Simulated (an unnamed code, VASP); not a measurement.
# Two plane-wave programs on CuF

```
Cu F
1.0
     2.73846    0.00000    0.00000
     0.00000    2.73846    0.00000
     0.00000    0.00000    2.73846
Cu F
1 1
Direct
  0.00000 0.00000 0.00000
  0.50000 0.50000 0.50000
```

Alike in both runs: task single point; functional PBE0; k mesh 6 × 6 × 6; no spin polarisation.

|  | VASP | unnamed code |
| --- | --- | --- |
| version | VASP 6.6.1 | unnamed code |
| potentials or method | VASP PAW PBE potentials, release 64 (Cu_sv_GW, F) | plane waves, PAW |
| plane-wave cutoff (eV) | 610 | 420 |
| occupations | gaussian, width 0.01 eV | fixed |
| valence electrons in the cell | 26 | 26 |

|  | VASP | unnamed code | unnamed code less VASP |
| --- | --- | --- | --- |
| gap on the k mesh at the Fermi level (eV) | 0.88 | 0.88 | +0.001 |

The unnamed code's warnings: little group invariance lost, metallic iterate, metallic semilocal start, stress exchange threshold loose, stress scf threshold loose.
